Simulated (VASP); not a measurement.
Write the native input for VASP 6.6.1 that does the following.

```
Task                   : single point
Functional             : PBE
Potentials or basis    : VASP PAW PBE potentials, release 64 (Hf_pv)
Cutoff                 : 520 eV
k mesh                 : 15 × 15 × 2
Occupations            : gaussian, width 0.1 eV
Spin                   : no spin polarisation
Dipole correction      : no
Further INCAR settings : ALGO = Fast; EDIFF = 1e-06; NBANDS = 55
```

The structure of Hf lies in POSCAR:

```
Hf
1.0
    3.1961260779      0.0000000000      0.0000000000
   -1.5980630390      2.7679263772      0.0000000000
    0.0000000000      0.0000000000     23.0036804166
Hf
9
Direct
    0.0000000000      0.0000000000      0.0000000000
    0.3333333333      0.6666666667      0.1106226938
    0.0000000000      0.0000000000      0.2227106396
    0.3333333333      0.6666666667      0.3333333333
    0.6666666667      0.3333333333      0.4439560271
    0.3333333333      0.6666666667      0.5560439729
    0.6666666667      0.3333333333      0.6666666667
    0.0000000000      0.0000000000      0.7772893604
    0.6666666667      0.3333333333      0.8893773062
```

These files were run (other wordings do the same):

INCAR

```
SYSTEM = Hf
  PREC = Accurate
  ENCUT = 520
  EDIFF = 1E-6
  ISMEAR = 0
  SIGMA = 0.1
  LREAL = .False.
  LASPH = .True.
  NELM = 100
  ALGO = Fast
  ISIF = 2
  LWAVE = .False.
  LCHARG = .False.
  GGA = PE
  NBANDS = 55
```

KPOINTS

```
Automatic mesh
0
Gamma
  15 15 2
  0 0 0
```

Potentials or basis: VASP PAW PBE potentials, release 64 (Hf_pv).

The run is started by

```sh
$ cat potpaw_PBE.64/Hf_pv/POTCAR > POTCAR
$ mpirun -np 1 vasp_std > vasp.out
```

It gave:

The pressure is -0.5 GPa and the band gap on the k mesh is zero (bands 45 and 46 overlap by 1.54 eV).

Caveat: spin-orbit coupling is left out, which moves the levels of the heavy elements.

It took 15 min on 1 thread of AMD EPYC 9R45 96-Core Processor (Zen 5), with other jobs on the host, peak memory 0.55 GiB.
